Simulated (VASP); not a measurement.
A run of VASP 6.6.1 is set up as follows.

Contents of POSCAR:

```
GaN
1.0
    0.0000000000      2.0663449296      2.0663449296
    2.0663449296      0.0000000000      2.0663449296
    2.0663449296      2.0663449296      0.0000000000
Ga N
1 1
Direct
    0.0000000000      0.0000000000      0.0000000000
    0.5000000000      0.5000000000      0.5000000000
```

INCAR.step1

```
SYSTEM = GaN
PREC = Accurate
ENCUT = 520
EDIFF = 1E-5
ISMEAR = 0
SIGMA = 0.01
LREAL = .FALSE.
LASPH = .TRUE.
NELM = 60
ALGO = Normal
ISIF = 2
LWAVE = .TRUE.
LCHARG = .FALSE.
GGA = PE
NBANDS = 16
KPAR = 4
```

Contents of INCAR.step2:

```
SYSTEM = GaN
PREC = Accurate
ENCUT = 520
EDIFF = 1E-6
ISMEAR = 0
SIGMA = 0.01
LREAL = .FALSE.
LASPH = .TRUE.
NELM = 60
ALGO = Normal
ISIF = 2
LWAVE = .FALSE.
LCHARG = .FALSE.
GGA = PE
LHFCALC = .TRUE.
HFSCREEN = 0.2079
PRECFOCK = Normal
ISTART = 1
NBANDS = 16
KPAR = 4
```

KPOINTS

```
Automatic mesh
0
G
  8 8 8
  0 0 0
```

Potentials or basis: VASP PAW PBE potentials, release 64 (Ga_d, N).

Command:

```sh
$ cat potpaw_PBE.64/Ga_d/POTCAR potpaw_PBE.64/N/POTCAR > POTCAR
$ cp INCAR.step1 INCAR
$ mpirun -np 4 vasp_std > vasp.out
$ cp INCAR.step2 INCAR
$ mpirun -np 4 vasp_std > vasp.out
```

(1) Predict the pressure.

(2) Predict the band gap on the k mesh.

Results:

(1) 16.7 GPa.

(2) 2.39 eV (least direct gap 5.04 eV).

Caveat: the cell differs from its parent crystal (strain -2.0%); the cell stands under pressure; the structure was generated, so it needn't be the stable form of GaN; the PAW data sets were made with another functional, which shifts forces and pressure a little.

The HSE06 single point behind this (2 atoms in its input) needed 29 min (wall time) on 4 MPI ranks of virtual AMD Turin. The host was shared, so the time is rough.
